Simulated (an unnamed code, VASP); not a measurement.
BN in VASP and in the unnamed code

The input INCAR:

```
SYSTEM = BN
PREC     = Accurate       ! precision mode
ENCUT    = 520            ! plane-wave cutoff, eV
EDIFF    = 1E-7           ! SCF threshold, eV
ISMEAR   = 0              ! smearing method
SIGMA    = 0.05           ! smearing width, eV
LREAL    = .FALSE.        ! projectors in reciprocal space
LASPH    = .TRUE.         ! aspherical terms in the spheres
NELM     = 80             ! most SCF steps
ALGO     = Normal         ! electronic algorithm
ISIF     = 2              ! what is computed and relaxed
LWAVE    = .FALSE.        ! write WAVECAR
LCHARG   = .TRUE.         ! write CHGCAR
GGA      = PE             ! functional
LELF     = .TRUE.         ! ELF
LVHAR    = .TRUE.       
NBANDS   = 16             ! bands
```

File KPOINTS:

```
regular mesh
0
G
  12 12 4
  0 0 0
```

The input POSCAR:

```
BN
1.0
    2.5039917043      0.0000000000      0.0000000000
   -1.2519958522      2.1685204268      0.0000000000
    0.0000000000      0.0000000000      6.6612000000
B N
2 2
Direct
    0.4025049206      0.8050098413      0.2500000000
    0.6666666667      0.3333333333      0.7500000000
    0.3333333333      0.6666666667      0.7500000000
    0.6666666667      0.3333333333      0.2500000000
```

Input for the unnamed code:

```yaml
crystal:
  lattice:
    - [2.5039917043, 0.0, 0.0]
    - [-1.2519958522, 2.1685204268, 0.0]
    - [0.0, 0.0, 6.6612]
  atoms:
    - { symbol: B, position: [0.4025049206, 0.8050098413, 0.25] }
    - { symbol: B, position: [0.6666666667, 0.3333333333, 0.75] }
    - { symbol: "N", position: [0.3333333333, 0.6666666667, 0.75] }
    - { symbol: "N", position: [0.6666666667, 0.3333333333, 0.25] }
basis:
  ecutwfc: 420
kpoints:
  mp_grid: { grid: [12, 12, 4] }
hamiltonian:
  xc: pbe
scf:
  occupations: { method: gaussian, width: 0.05 }
output:
  forces: true
  stress: true
  eigenvalues: true
  write_density: true
  write_potential: true
  elf: true
  volumetric_format: npy
```

Alike in both runs: task single point; functional PBE; k mesh 12 × 12 × 4; occupations gaussian, width 0.05 eV; no spin polarisation.

|  | VASP | unnamed code |
| --- | --- | --- |
| version | VASP 6.6.1 | unnamed code |
| potentials or method | VASP PAW PBE potentials, release 64 (B, N) | scalar-relativistic, plane waves, PAW |
| plane-wave cutoff (eV) | 520 | 420 |
| valence electrons in the cell | 16 | 16 |

The unnamed code gave:

| Quantity | Value |
| --- | --- |
| gap on the k mesh at the Fermi level (eV) | 2.38 |
| least direct gap on the mesh (eV) | 3.83 |
| pressure (GPa) | 27.2 |
| traceless stress, the component that is largest in VASP (GPa) | 50.26 |
| rms of the force components (eV/Å) | 8.921 |

Question: Which values does VASP return?

Answer: gap on the k mesh at the Fermi level (eV): 2.37; least direct gap on the mesh (eV): 3.82; pressure (GPa): 27.5; traceless stress, the component that is largest in VASP (GPa): 50.98; rms of the force components (eV/Å): 9.008.

Atom by atom the forces differ by 0.087 eV/Å (rms over components). With one functional, cell and mesh, what is left measures potentials, basis and numerics.

Run times:

- unnamed code: 8.3 s of wall time on 1 thread of an AMD EPYC 7R43 (Zen 3), started by `dft run input.yaml --threads 1 --pin off --max-ram 2560MiB --backend cpu --events-out ev --progress --plain --runs-dir out`.

Each run was timed once on a shared host, so it is rough. A time includes anything else that the run computed. The unnamed code was a development build.
